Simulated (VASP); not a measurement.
A run of VASP 6.6.1:

The input INCAR:

```
PREC     = Accurate       # precision mode
ENCUT    = 500            # plane-wave cutoff, eV
EDIFF    = 1E-6           # SCF threshold, eV
ISMEAR   = 0              # smearing method
SIGMA    = 0.05           # smearing width, eV
LREAL    = False          # projectors in reciprocal space
LASPH    = True           # aspherical terms in the spheres
NELM     = 120            # most SCF steps
ALGO     = Normal         # electronic algorithm
ISIF     = 2              # what is computed and relaxed
LWAVE    = False          # write WAVECAR
LCHARG   = False          # write CHGCAR
GGA      = PE             # functional
NBANDS   = 15             # bands
GGA_COMPAT= False
```

Contents of KPOINTS:

```
regular mesh
0
Gamma
  6 6 6
```

POSCAR

```
CsCl
1.0
    4.1230000000      0.0000000000      0.1158563000
    0.0000000000      4.1230000000      0.0000000000
    0.1158563000      0.0000000000      4.1230000000
Cs Cl
1 1
Direct
    0.0000000000      0.0000000000      0.0000000000
    0.5000000000      0.5000000000      0.5000000000
```

Potentials or basis: VASP PAW PBE potentials, release 64 (Cs_sv, Cl).

Command:

```console
$ cat potpaw_PBE.64/Cs_sv/POTCAR potpaw_PBE.64/Cl/POTCAR > POTCAR
$ mpirun -np 1 vasp_std > vasp.out
```

Hardware: 1 thread of AMD EPYC 7R43 64-Core Processor (Zen 3), on a shared host.

**Question.** Estimate the wall time of this run.

**Answer.** Wall time 58 s on 1 thread of AMD EPYC 7R43 64-Core Processor (Zen 3), with other jobs on the host, peak memory 0.16 GiB. Counts: scf iterations 12, k points 52.
